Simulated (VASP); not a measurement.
Crystal: Fe.

```
Fe
1.0
    -1.45500    1.45500    1.45500
     1.45500   -1.45500    1.45500
     1.45500    1.45500   -1.45500
Fe
1
Direct
  0.00000 0.00000 0.00000
```

Base run:

| Item | Value |
| --- | --- |
| Program | VASP 6.6.1 |
| Functional | PBE |
| Potentials or basis | VASP PAW PBE potentials, release 64 (Fe) |
| Cutoff | 600 eV |
| k mesh | 13 × 13 × 13 |
| Occupations | gaussian, width 0.1 eV |
| Spin | collinear spin, ferromagnetic start |
| Starting moments | [1.59] μB |
| Fixed moment | 1.59 μB |

Its results: pressure -22.2 GPa; site moments Fe +1.62 μB.

Q: The run is repeated on the same cell with these changes: fixed moment from 1.59 μB to 4.24 μB; moments at the start from [1.59] to [4.24]. What comes out?

A: Pressure 56.8 GPa; site moments Fe +3.99 μB.

Caveats: the total moment is fixed, so each spin has its own Fermi level and the state may be an excited one; the cell stands under tension (at least some runs); the cell stands under pressure (at least some runs).

Run times: of two timed runs behind this (PBE single point), the shorter took 30 s of wall time and the longer 41 s, on one MPI rank of Intel Xeon (Emerald Rapids). Launch command: `mpirun -np 1 vasp_std > vasp.out`. The hosts were shared with other jobs, which can slow a run.
